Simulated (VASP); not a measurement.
Al4Ni3Pd: single point with PBE

The system is Al4Ni3Pd.

```xyz
8
Lattice="4.1440 0.0000 0.0000 0.0000 4.1440 0.0000 0.0000 0.0000 5.9459" Properties=species:S:1:pos:R:3 pbc="T T T"
Al    0.0000    2.0720    4.3952
Al    0.0000    2.0720    1.5507
Al    2.0720    0.0000    4.3952
Al    2.0720    0.0000    1.5507
Ni    0.0000    0.0000    2.9730
Ni    2.0720    2.0720    0.0000
Ni    2.0720    2.0720    2.9730
Pd    0.0000    0.0000    0.0000
```

```
Program             : VASP 6.6.1
Task                : single point
Functional          : PBE
Potentials or basis : VASP PAW PBE potentials, release 64 (Al, Ni, Pd)
Cutoff              : 600 eV
k mesh              : 10 × 10 × 6
Occupations         : gaussian, width 0.1 eV
Spin                : no spin polarisation
```

```json
{
  "Pressure": "0.0 GPa",
  "Largest force": "0.007 eV/Å",
  "Band gap on the k mesh": "zero (bands 26 and 27 overlap by 2.76 eV)"
}
```

Forces in eV/Å, atoms in the order of the input:
```
Al   0.000  0.000 -0.007
Al   0.000  0.000  0.007
Al   0.000  0.000 -0.007
Al   0.000  0.000  0.007
Ni   0.000  0.000  0.000
Ni   0.000  0.000  0.000
Ni   0.000  0.000  0.000
Pd   0.000  0.000  0.000
```

Levels at points of the mesh, in eV from the Fermi level:
```
           k point  band 24  band 25  band 26  band 27  band 28  band 29
(0.00, 0.00, 0.00)    -1.01    -0.73     1.67     2.09     2.14     2.14
(0.50, 0.00, 0.00)    -1.14    -0.70    -0.59     0.99     1.14     2.40
(0.50, 0.50, 0.00)    -1.50    -1.16    -1.00    -0.68    -0.62     1.54
(0.00, 0.00, 0.50)    -0.53    -0.04    -0.04     0.47     0.83     1.50
(0.50, 0.00, 0.50)    -1.85     1.96     2.05     2.12     2.19     2.21
(0.50, 0.50, 0.50)    -1.75    -0.74    -0.73    -0.71    -0.58     4.31
```

Wall time 15 min on 1 thread of Oxide Virtual Turin-like Processor (shared host), peak memory 0.45 GiB.

Spin polarisation is off, so any magnetic state and its effect on volume and gap are missing.
